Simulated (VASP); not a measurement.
The system is BaZrO3.

```
CELL_PARAMETERS angstrom
4.20000 0.00000 0.00000
0.00000 4.20000 0.00000
0.00000 0.00000 4.20000
ATOMIC_POSITIONS crystal
Ba 0.00000 0.00000 0.00000
Zr 0.50000 0.50000 0.50000
O 0.50000 0.50000 0.00000
O 0.00000 0.50000 0.50000
O 0.50000 0.00000 0.50000
```

| Quantity | Value |
| --- | --- |
| Program | VASP 6.6.1 |
| Task | relaxation of cell and atoms |
| Functional | LDA |
| Potentials or basis | VASP PAW LDA potentials, release 64 (Ba_sv, Zr_sv, O) |
| Cutoff | 600 eV |
| k mesh | 6 × 6 × 6 |
| Occupations | gaussian, width 0.02 eV |
| Spin | no spin polarisation |

At the start: pressure -5.0 GPa; volume 14.82 Å³/atom.

Where does the relaxation end?

Over 6 steps the energy falls by 7.0 meV/atom and the volume is 14.37 Å³/atom (-3.0 %); space group Pm-3m (No. 221, to 0.1 Å) before and after.

Step by step:
| step | energy change (eV) | largest force (eV/Å) | pressure (GPa) | volume (Å³) |
| --- | --- | --- | --- | --- |
| 1 | 0.0000 | 0.0000 | -4.96 | 74.09 |
| 2 | 0.0192 | 0.0000 | 6.95 | 69.28 |
| 3 | -0.0352 | 0.0000 | -0.05 | 71.89 |
| 4 | -0.0352 | 0.0000 | 0.06 | 71.85 |
| 5 | -0.0352 | 0.0000 | -0.05 | 71.89 |
| 6 | -0.0352 | 0.0000 | 0.00 | 71.87 |

Final structure:
```cif
data_structure
_symmetry_space_group_name_H-M 'P 1'
_symmetry_Int_Tables_number 1
_cell_length_a 4.1577
_cell_length_b 4.1577
_cell_length_c 4.1577
_cell_angle_alpha 90.000
_cell_angle_beta 90.000
_cell_angle_gamma 90.000
_cell_volume 71.87
loop_
_atom_site_label
_atom_site_type_symbol
_atom_site_fract_x
_atom_site_fract_y
_atom_site_fract_z
_atom_site_occupancy
Ba1 Ba 0.00000 0.00000 0.00000 1
Zr1 Zr 0.50000 0.50000 0.50000 1
O1 O 0.50000 0.50000 0.00000 1
O2 O 0.00000 0.50000 0.50000 1
O3 O 0.50000 0.00000 0.50000 1
```

Timing: the LDA cell relaxation behind this (5 atoms in its input) took 3.5 min (wall time) on one MPI rank of Intel Xeon 8481C. Launch command: `mpirun -np 1 vasp_std > vasp.out`. The host was shared with other jobs.
